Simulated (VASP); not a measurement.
Runs of VASP 6.6.1 on NaI. It takes space group Pm-3m (No. 221, cubic). The conventional cell has a = 4.041 Å, b = 4.041 Å, c = 4.041 Å, α = 90.00°, β = 90.00°, γ = 90.00°. Na (site symmetry m-3m) has 8 I at 3.50 Å and 6 Na at 4.04 Å within 4.6 Å. I (site symmetry m-3m) has 8 Na at 3.50 Å and 6 I at 4.04 Å within 4.6 Å. 

```tsv
level	potentials or basis	k mesh	cutoff (eV)	gap on the mesh (eV)	pressure (GPa)
LDA	VASP PAW LDA potentials, release 64 (Na_pv, I)	4 × 4 × 4	500	2.03	-1.5
PBE	VASP PAW PBE potentials, release 64 (Na_pv, I)	4 × 4 × 4	500	2.29	0.5
r2SCAN	VASP PAW PBE potentials, release 64 (Na_pv, I)	4 × 4 × 4	550	3.06	0.1
PBEsol	VASP PAW PBE potentials, release 64 (Na_pv, I)	2 × 2 × 2	500	(a)	(b)
```

Alike in all rows: task single point; no spin polarisation; cell as given; smearing gaussian 0.01 eV.

Estimate the missing entries.

(a) 2.01; (b) 3.5.

Caveats: some runs use coarse meshes; spin-orbit coupling is left out, which moves the levels of the heavy elements; the PAW data sets were made with another functional, which shifts forces and pressure a little (at least some runs).

A k mesh can miss the band edges, and the runs leave out spin-orbit coupling on I.

Wall times with 2 atoms in the input: PBEsol single point, 2.6 s; LDA single point, 3.2 s; PBE single point, 3.8 s; r2SCAN single point, 19 s. They ran on one MPI rank of AMD EPYC 9R45 (Zen 5). Launch command: `mpirun -np 1 vasp_std > vasp.out`. The times give a sense of scale, and aren't a controlled comparison. The hosts were shared with other jobs, which can slow a run.
